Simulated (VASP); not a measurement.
# GaN (F-43m) in VASP: notebook

GaN is run at these levels: PBEsol; tasks: elastic constants, vibrations by perturbation theory.

All numbers are computed with VASP 6.6.1; they aren't measurements. Logs are shortened: lines on timing, memory, paths and dates and some standing lists are left out, and cuts for length are marked.

### Step 1. The cell of the first run

The structure is cubic, space group F-43m (No. 216). Conventional cell: a = 4.358 Å, b = 4.358 Å, c = 4.358 Å, α = 90.00°, β = 90.00°, γ = 90.00°. Within 2.5 Å of Ga (site symmetry -43m) lie 4 N at 1.89 Å. Within 2.5 Å of N (site symmetry -43m) lie 4 Ga at 1.89 Å.

### Step 2. Elastic constants, PBEsol

INCAR

```
SYSTEM = GaN
PREC = Accurate
ENCUT = 600
EDIFF = 1E-8
ISMEAR = 0
SIGMA = 0.01
LREAL = .FALSE.
LASPH = .TRUE.
NELM = 60
ALGO = Normal
ISIF = 3
LWAVE = .FALSE.
LCHARG = .FALSE.
GGA = PS
IBRION = 6
NFREE = 2
POTIM = 0.015
NSW = 1
```

KPOINTS

```
Automatic mesh
0
G
  10 10 10
  0 0 0
```

POSCAR

```
GaN
1.0
    0.0000000000      2.1789661073      2.1789661073
    2.1789661073      0.0000000000      2.1789661073
    2.1789661073      2.1789661073      0.0000000000
Ga N
1 1
Direct
    0.0000000000      0.0000000000      0.0000000000
    0.7500000000      0.7500000000      0.7500000000
```

Potentials or basis: VASP PAW PBE potentials, release 64 (Ga_d, N).

Command:

```bash
> cat potpaw_PBE.64/Ga_d/POTCAR potpaw_PBE.64/N/POTCAR > POTCAR
> mpirun -np 1 vasp_std > vasp.out
```

OUTCAR:

```text
SYSTEM = GaN
   PREC = Accurate
   ENCUT = 600
   EDIFF = 1E-8
   ISMEAR = 0
   LREAL = .FALSE.
   LASPH = .TRUE.
   NELM = 60
   ISIF = 3
   GGA = PS
   IBRION = 6
   NFREE = 2
   POTIM = 0.015
   NSW = 1

 ion  position               nearest neighbor table
   1  0.000  0.000  0.000-   2 1.89   2 1.89   2 1.89   2 1.89
   2  0.750  0.750  0.750-   1 1.89   1 1.89   1 1.89   1 1.89

  LATTYP: Found a face centered cubic cell.
 ALAT       =     4.3579322146

  Lattice vectors:

 A1 = (   0.0000000000,   2.1789661073,   2.1789661073)
 A2 = (   2.1789661073,   0.0000000000,   2.1789661073)
 A3 = (   2.1789661073,   2.1789661073,   0.0000000000)

Analysis of symmetry for initial positions (statically):
=====================================================================
 Subroutine PRICEL returns:
 Original cell was already a primitive cell.

 Routine SETGRP: Setting up the symmetry group for a
 face centered cubic supercell.

 Subroutine GETGRP returns: Found 24 space group operations
 (whereof 24 operations were pure point group operations)
 out of a pool of 48 trial point group operations.

The static configuration has the point symmetry T_d .

Analysis of symmetry for dynamics (positions and initial velocities):
=====================================================================
 Subroutine PRICEL returns:
 Original cell was already a primitive cell.

 Routine SETGRP: Setting up the symmetry group for a
 face centered cubic supercell.

 Subroutine GETGRP returns: Found 24 space group operations
 (whereof 24 operations were pure point group operations)
 out of a pool of 48 trial point group operations.

The dynamic configuration has the point symmetry T_d .

 Subroutine INISYM returns: Found 24 space group operations
 (whereof 24 operations are pure point group operations),
 and found     1 'primitive' translations

----------------------------------------------------------------------------------------

                                     Primitive cell

  volume of cell :      20.6910

  direct lattice vectors                    reciprocal lattice vectors
     0.000000000  2.178966107  2.178966107    -0.229466626  0.229466626  0.229466626
     2.178966107  0.000000000  2.178966107     0.229466626 -0.229466626  0.229466626
     2.178966107  2.178966107  0.000000000     0.229466626  0.229466626 -0.229466626

  length of vectors
     3.081523421  3.081523421  3.081523421     0.397447854  0.397447854  0.397447854

  position of ions in fractional coordinates (direct lattice)
     0.000000000  0.000000000  0.000000000
     0.750000000  0.750000000  0.750000000

  ion indices of the primitive-cell ions
   primitive index   ion index
                 1           1
                 2           2

----------------------------------------------------------------------------------------

 KPOINTS: Automatic mesh

Automatic generation of k-mesh.
 Grid dimensions read from file:
 generate k-points for:   10   10   10

 Generating k-lattice:

  Cartesian coordinates                     Fractional coordinates (reciprocal lattice)
    -0.022946663  0.022946663  0.022946663     0.100000000  0.000000000  0.000000000
[... 113 lines left out ...]
  FORCE on cell =-STRESS in cart. coord.  units (eV):
  Direction    XX          YY          ZZ          XY          YZ          ZX
  --------------------------------------------------------------------------------------
  -------------------------------------------------------------------------------------
  Total        2.7738492      2.7738492      2.7738492      0.0000000      0.0000000     -0.0000000
  in kB      214.7889844    214.7889844    214.7889844      0.0000000      0.0000000     -0.0000000
  external PRESSURE =     214.7889844 kB  Pullay stress =       0.0000000 kB
[... 89 lines left out ...]
  FREE ENERGIE OF THE ION-ELECTRON SYSTEM (eV)
  ---------------------------------------------------
  free  energy   TOTEN  =       -12.9498550079 eV

  energy  without entropy=      -12.9498550079  energy(sigma->0) =      -12.94985501

[... ionic steps 4 to 14 ...]

--------------------------------------- Ionic step       15  -------------------------------------------

 number of electron      18.0000000 magnetization

------------------------ aborting loop because EDIFF is reached ----------------------------------------
[... 67 lines left out ...]
--------------------------------------- Ionic step       17  -------------------------------------------

 number of electron      17.9999999 magnetization

 Free energy of the ion-electron system (eV)
  ---------------------------------------------------
  ext. energy  EPLUGINS =         0.00000000
  ---------------------------------------------------
  free energy    TOTEN  =       -12.99477961 eV

  energy without entropy =      -12.99477961  energy(sigma->0) =      -12.99477961

 E-fermi :   6.4322     XC(G=0): -12.4544

 val. band max:        6.3421607323   @ k =   0.0000   0.0000   0.0000
 cond. band min:       8.6427796565   @ k =   0.0000   0.0000   0.0000
 fundamental gap:      2.3006189242
 Fermi energy:         6.4322359663

 k-point     1 :       0.0000    0.0000    0.0000
  band No.  band energies     occupation
      1     -10.5459      2.00000
      2      -7.2380      2.00000
      3      -7.2296      2.00000
      4      -7.2222      2.00000
      5      -6.7867      2.00000
      6      -6.7865      2.00000
      7       6.2873      2.00000
      8       6.3163      2.00000
      9       6.3422      2.00000
     10       8.6428      0.00000
     11      17.1284      0.00000
     12      17.1495      0.00000
     13      17.1730      0.00000
[... 354 lines left out ...]
  band No.  band energies     occupation
      1      -9.1923      2.00000
      2      -7.0881      2.00000
      3      -6.9313      2.00000
      4      -6.9246      2.00000
      5      -6.7061      2.00000
      6      -5.9866      2.00000
      7       1.0517      2.00000
      8       3.4606      2.00000
      9       3.8441      2.00000
     10      10.8091      0.00000
     11      14.1017      0.00000
     12      17.5495      0.00000
     13      19.9836      0.00000

 [... further k-points ...]

------------------------ aborting loop because EDIFF is reached ----------------------------------------

  FORCE on cell =-STRESS in cart. coord.  units (eV):
  Direction    XX          YY          ZZ          XY          YZ          ZX
  --------------------------------------------------------------------------------------
  -------------------------------------------------------------------------------------
  Total        2.7732205      2.7797934      2.7797934      0.0000000     -0.2104813      0.0000000
  in kB      214.7403016    215.2492630    215.2492630      0.0000000    -16.2983174      0.0000000
  external PRESSURE =     215.0796092 kB  Pullay stress =       0.0000000 kB
[... 17 lines left out ...]
  FREE ENERGIE OF THE ION-ELECTRON SYSTEM (eV)
  ---------------------------------------------------
  free  energy   TOTEN  =       -12.9947796092 eV

  energy  without entropy=      -12.9947796092  energy(sigma->0) =      -12.99477961

 INTERNAL STRAIN TENSORS FROM STRAINED CELLS
 ============================================

 INTERNAL STRAIN TENSOR FOR ION    1 for displacements in x,y,z  (eV/Angst):
          X           Y           Z          XY          YZ          ZX
  --------------------------------------------------------------------------------
  x     0.00000    -0.00000     0.00000    -0.00000   -14.03922     0.00000
  y     0.00000    -0.00000     0.00000    -0.00000    -0.00000   -14.04084
  z     0.00000    -0.00000     0.00000   -14.03627     0.00000     0.00000

 INTERNAL STRAIN TENSORS FROM DISPLACED ATOMS
 ============================================

 INTERNAL STRAIN TENSOR FOR ION    1 for displacements in x,y,z  (eV/Angst):
          X           Y           Z          XY          YZ          ZX
  --------------------------------------------------------------------------------
  x     0.00000     0.00000     0.00000     0.00000   -14.03017     0.00000
  y    -0.00000     0.00000    -0.00000     0.00000     0.00000   -14.03017
  z     0.00000     0.00000     0.00000   -14.03017     0.00000     0.00000

 INTERNAL STRAIN TENSOR FOR ION    2 for displacements in x,y,z  (eV/Angst):
          X           Y           Z          XY          YZ          ZX
  --------------------------------------------------------------------------------
  x     0.00000    -0.00000    -0.00000     0.00000    14.03955     0.00000
  y    -0.00000     0.00000    -0.00000     0.00000     0.00000    14.03955
  z    -0.00000    -0.00000     0.00000    14.03955     0.00000     0.00000

 Eigenvectors and eigenvalues of the dynamical matrix
 ----------------------------------------------------

   1 f  =   18.361084 THz   115.366095 2PiTHz  612.459845 cm-1    75.935309 meV
             X         Y         Z           dx          dy          dz
      0.000000  0.000000  0.000000     0.408924   -0.000000    0.000000
      3.268449  3.268449  3.268449    -0.912568   -0.000000    0.000000
[... 21 lines left out ...]
   6 f/i=    0.000217 THz     0.001365 2PiTHz    0.007246 cm-1     0.000898 meV
             X         Y         Z           dx          dy          dz
      0.000000  0.000000  0.000000     0.016055   -0.802627   -0.433950
      3.268449  3.268449  3.268449     0.007194   -0.359659   -0.194454

--------------------------------------------------------------------------------------------------------

 ELASTIC MODULI CONTR FROM IONIC RELAXATION (kBar)
 Direction    XX          YY          ZZ          XY          YZ          ZX
 --------------------------------------------------------------------------------
 XX          -0.0000     -0.0000      0.0000      0.0000     -0.0000     -0.0000
 YY          -0.0000     -0.0000     -0.0000      0.0000      0.0000     -0.0000
 ZZ           0.0000     -0.0000     -0.0000     -0.0000      0.0000     -0.0000
 XY           0.0000      0.0000     -0.0000   -948.3620      0.0000      0.0000
 YZ          -0.0000      0.0000      0.0000      0.0000   -948.3620      0.0000
 ZX          -0.0000     -0.0000     -0.0000      0.0000      0.0000   -948.3620
 --------------------------------------------------------------------------------

 TOTAL ELASTIC MODULI (kBar)
 Direction    XX          YY          ZZ          XY          YZ          ZX
 --------------------------------------------------------------------------------
 XX        3290.7952   2184.8342   2184.8342      0.0000     -0.0000     -0.0000
 YY        2184.8342   3290.7952   2184.8342      0.0000      0.0000     -0.0000
 ZZ        2184.8342   2184.8342   3290.7952     -0.0000     -0.0000     -0.0000
 XY           0.0000      0.0000     -0.0000   1621.8585     -0.0000     -0.0000
 YZ          -0.0000      0.0000     -0.0000     -0.0000   1621.8585      0.0000
 ZX          -0.0000     -0.0000     -0.0000     -0.0000      0.0000   1621.8585
 --------------------------------------------------------------------------------
```

It took 6.3 min on 1 thread of Intel Xeon 6975P-C (Granite Rapids), shared host; peak memory 0.31 GiB.

Results:

```yaml
Elastic_constants_C11_C12_C44: 351, 240, 162 GPa
Voigt_bulk_modulus: 277 GPa
Highest_phonon_frequency_at_Γ_LO-TO_splitting_left_out: 612 cm⁻¹
```

Phonon frequencies in cm⁻¹ (negative: imaginary):
```csv
q point,frequencies
"(0.000, 0.000, 0.000)",0 0 0 612 612 612
```

Elastic tensor in Voigt notation (GPa, in the Cartesian axes of the cell as first typed):
```
351 240 240   0   0   0
240 351 240   0   0   0
240 240 351   0   0   0
  0   0   0 162   0   0
  0   0   0   0 162   0
  0   0   0   0   0 162
```

Clamped-ion elastic tensor (GPa):
```
351 240 240   0   0   0
240 351 240   0   0   0
240 240 351   0   0   0
  0   0   0 257   0   0
  0   0   0   0 257   0
  0   0   0   0   0 257
```

Note on the elastic constants: the cell is under a pressure of 21.5 GPa, the mean of the first three numbers on OUTCAR's first "in kB" line. VASP's IBRION = 6 tables leave the pressure out of the nine constants of the upper-left block (C11, C12, …, C33). This is a convention, and it matters only for a stressed cell: the moduli and the test of stability need the slopes of stress against strain, which include it. So 21.5 GPa was added to those nine, and the others, such as C44, are unchanged. That makes C11 351 GPa in place of 329, and the Voigt bulk modulus 277 GPa in place of 255. The table in the OUTCAR excerpt is as VASP printed it.

Caveat: the cell is under stress, which shifts elastic constants; the PAW data sets were made with another functional, which shifts forces and pressure a little.

(Continued in part 2 of 2.)
